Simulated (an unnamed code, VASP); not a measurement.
# One calculation of InSbMoO6, two programs

Contents of INCAR:

```
PREC = Accurate ; ENCUT = 520
EDIFF = 1E-7 ; ISMEAR = 0
SIGMA = 0.1 ; LREAL = Auto
LASPH = T ; NELM = 60
ALGO = Normal ; ISIF = 2
LWAVE = F ; LCHARG = F
GGA = PE ; IVDW = 13
NBANDS = 83
```

KPOINTS

```
Automatic mesh
0
Gamma
  4 4 2
```

The input POSCAR:

```
InSbMoO6
1.0
    5.1634000000      0.0000000000      0.0000000000
    0.0000000000      5.3550000000      0.0000000000
    0.0000000000      0.0000000000      9.0067000000
In Sb Mo O
2 2 2 12
Direct
    0.0000000000      0.5000000000      0.5236300000
    0.5000000000      0.0000000000      0.4763700000
    0.0000000000      0.0000000000      0.7447700000
    0.5000000000      0.5000000000      0.2552300000
    0.5000000000      0.5000000000      0.8101300000
    0.0000000000      0.0000000000      0.1898700000
    0.2223000000      0.1742000000      0.6090000000
    0.7777000000      0.8258000000      0.6090000000
    0.7223000000      0.3258000000      0.3910000000
    0.2777000000      0.6742000000      0.3910000000
    0.2392000000      0.6792000000      0.7114000000
    0.7608000000      0.3208000000      0.7114000000
    0.7392000000      0.8208000000      0.2886000000
    0.2608000000      0.1792000000      0.2886000000
    0.3474000000      0.2858000000      0.9290000000
    0.6526000000      0.7142000000      0.9290000000
    0.8474000000      0.2142000000      0.0710000000
    0.1526000000      0.7858000000      0.0710000000
```

Input for the unnamed code:

```yaml
crystal:
  lattice:
    - [5.1634, 0.0, 0.0]
    - [0.0, 5.355, 0.0]
    - [0.0, 0.0, 9.0067]
  atoms:
    - { symbol: In, position: [0.0, 0.5, 0.52363] }
    - { symbol: In, position: [0.5, 0.0, 0.47637] }
    - { symbol: Sb, position: [0.0, 0.0, 0.74477] }
    - { symbol: Sb, position: [0.5, 0.5, 0.25523] }
    - { symbol: Mo, position: [0.5, 0.5, 0.81013] }
    - { symbol: Mo, position: [0.0, 0.0, 0.18987] }
    - { symbol: O, position: [0.2223, 0.1742, 0.609] }
    - { symbol: O, position: [0.7777, 0.8258, 0.609] }
    - { symbol: O, position: [0.7223, 0.3258, 0.391] }
    - { symbol: O, position: [0.2777, 0.6742, 0.391] }
    - { symbol: O, position: [0.2392, 0.6792, 0.7114] }
    - { symbol: O, position: [0.7608, 0.3208, 0.7114] }
    - { symbol: O, position: [0.7392, 0.8208, 0.2886] }
    - { symbol: O, position: [0.2608, 0.1792, 0.2886] }
    - { symbol: O, position: [0.3474, 0.2858, 0.929] }
    - { symbol: O, position: [0.6526, 0.7142, 0.929] }
    - { symbol: O, position: [0.8474, 0.2142, 0.071] }
    - { symbol: O, position: [0.1526, 0.7858, 0.071] }
basis:
  ecutwfc: 420
kpoints:
  mp_grid: { grid: [4, 4, 2] }
hamiltonian:
  xc: pbe
  dispersion: d4
  pseudopotentials: { kind: paw }
scf:
  occupations: { method: gaussian, width: 0.1 }
output:
  forces: true
  stress: true
  eigenvalues: true
```

Alike in both runs: task single point; functional PBE; dispersion D4; k mesh 4 × 4 × 2; occupations gaussian, width 0.1 eV; no spin polarisation.

```csv
,VASP,unnamed code
version,VASP 6.6.1,unnamed code
potentials or method,"VASP PAW PBE potentials, release 64 (In_d, Sb, Mo_sv, O)","scalar-relativistic, plane waves, PAW"
plane-wave cutoff (eV),520,420
valence electrons in the cell,136,156
```

|  | VASP | unnamed code | unnamed code less VASP |
| --- | --- | --- | --- |
| gap on the k mesh at the Fermi level (eV) | 1.67 | 1.72 | +0.044 |
| least direct gap on the mesh (eV) | 2.11 | 2.14 | +0.035 |
| pressure (GPa) | 4.9 | 4.5 | -0.40 |
| traceless stress, the component that is largest in VASP (GPa) | 0.35 | 0.33 | -0.020 |
| rms of the force components (eV/Å) | 1.473 | 1.452 | -0.0213 |

Atom by atom the forces differ by 0.068 eV/Å (rms over components). VASP's potentials hold 136 valence electrons a cell and the unnamed code's 156, so a difference there can come from the potentials and not from the codes. The unnamed code's warnings: dispersion switch in reach.

Neither program's run includes spin-orbit coupling.

Run times:

|  | unnamed code | VASP |
| --- | --- | --- |
| wall time | 22 s | not given |
| run on | 4 threads | 1 core |
| processor | Intel Xeon at 2.5 GHz (Skylake/Cascade Lake) | Intel Xeon Platinum 8488C (Sapphire Rapids) |
| launch command | `dft run input.yaml --threads 4 --pin off --max-ram 10240MiB --backend cpu --events-out ev --progress --plain --runs-dir out` | `mpirun -np 1 vasp_std > vasp.out` |

Each time is that of a single run on a shared host, so it is rough. A time includes anything else that the run computed. The unnamed code was a development build. These times show the scale of the cost.
